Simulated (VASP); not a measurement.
A run of VASP 6.6.1:

File POSCAR:

```
TlCl
1.0
    3.7936346945      0.0000000000      0.0000000000
    0.0000000000      3.7936346945      0.0000000000
    0.0000000000      0.0000000000      3.7936346945
Tl Cl
1 1
Direct
    0.0000000000      0.0000000000      0.0000000000
    0.5000000000      0.5000000000      0.5000000000
```

INCAR.step1

```
SYSTEM = TlCl
PREC     = Accurate       ! precision mode
ENCUT    = 400            ! plane-wave cutoff, eV
EDIFF    = 1E-5           ! SCF threshold, eV
ISMEAR   = 0              ! smearing method
SIGMA    = 0.01           ! smearing width, eV
LREAL    = .FALSE.        ! projectors in reciprocal space
LASPH    = .TRUE.         ! aspherical terms in the spheres
NELM     = 120            ! most SCF steps
ALGO     = Normal         ! electronic algorithm
ISIF     = 2              ! what is computed and relaxed
LWAVE    = .TRUE.         ! write WAVECAR
LCHARG   = .FALSE.        ! write CHGCAR
GGA      = PE             ! functional
NBANDS   = 17             ! bands
GGA_COMPAT= .FALSE.
```

Contents of INCAR.step2:

```
SYSTEM = TlCl
PREC     = Accurate       ! precision mode
ENCUT    = 400            ! plane-wave cutoff, eV
EDIFF    = 1E-6           ! SCF threshold, eV
ISMEAR   = 0              ! smearing method
SIGMA    = 0.01           ! smearing width, eV
LREAL    = .FALSE.        ! projectors in reciprocal space
LASPH    = .TRUE.         ! aspherical terms in the spheres
NELM     = 120            ! most SCF steps
ALGO     = Normal         ! electronic algorithm
ISIF     = 2              ! what is computed and relaxed
LWAVE    = .FALSE.        ! write WAVECAR
LCHARG   = .FALSE.        ! write CHGCAR
GGA      = PE             ! functional
LHFCALC  = .TRUE.         ! exact exchange
HFSCREEN = 0.2079         ! screening, 1/A
PRECFOCK = Normal       
ISTART   = 1            
NBANDS   = 17             ! bands
GGA_COMPAT= .FALSE.
```

Contents of KPOINTS:

```
regular mesh
0
G
  4 4 4
  0 0 0
```

Potentials or basis: VASP PAW PBE potentials, release 64 (Tl_d, Cl).

Launch:

```sh
$ cat potpaw_PBE.64/Tl_d/POTCAR potpaw_PBE.64/Cl/POTCAR > POTCAR
$ cp INCAR.step1 INCAR
$ mpirun -np 1 vasp_std > vasp.out
$ cp INCAR.step2 INCAR
$ mpirun -np 1 vasp_std > vasp.out
```

Hardware: 1 thread of Intel(R) Xeon(R) 6975P-C (Granite Rapids), on a shared host.

Task: How long does it take, and how much memory?

Result: Wall time 2.6 min on 1 thread of Intel(R) Xeon(R) 6975P-C (Granite Rapids), with other jobs on the host, peak memory 0.25 GiB. Counts: k points 10.
